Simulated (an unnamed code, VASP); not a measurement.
CaF2: VASP beside the unnamed code

```xyz
3
Lattice="0.0000 2.7555 2.7555 2.7555 0.0000 2.7555 2.7555 2.7555 0.0000" Properties=species:S:1:pos:R:3 pbc="T T T"
Ca    0.0000    0.0000    0.0000
F     1.3777    1.3777    1.3777
F     4.1332    4.1832    4.1332
```

Alike in both runs: task single point; functional PBE; k mesh 8 × 8 × 8; occupations gaussian, width 0.05 eV; non-collinear spin, spin-orbit coupling.

|  | VASP | unnamed code |
| --- | --- | --- |
| version | VASP 6.6.1 | unnamed code |
| potentials or method | VASP PAW PBE potentials, release 64 (Ca_sv, F) | plane waves, PAW |
| plane-wave cutoff (eV) | 600 | 420 |
| valence electrons in the cell | 24 | 24 |

VASP gave:

- pressure (GPa): 0.2
- traceless stress, the component that is largest in VASP (GPa): 0.41
- rms of the force components (eV/Å): 0.088

Problem. What did the unnamed code give for the same quantities?

Solution. Pressure (GPa): 0.1; traceless stress, the component that is largest in VASP (GPa): 0.37; rms of the force components (eV/Å): 0.086.

Atom by atom the forces differ by 0.003 eV/Å (rms over components).

Run times:

- unnamed code: 6.9 s of wall time on 4 threads of an Intel Xeon Platinum 8488C (Sapphire Rapids), started by `dft run input.yaml --threads 4 --pin off --max-ram 7168MiB --backend cpu --events-out ev --progress --plain --runs-dir out`.

Each time is that of a single run on a host shared with other jobs, which can slow it. A time includes anything else that the run computed. The unnamed code was a development build. These times show the scale of the cost.
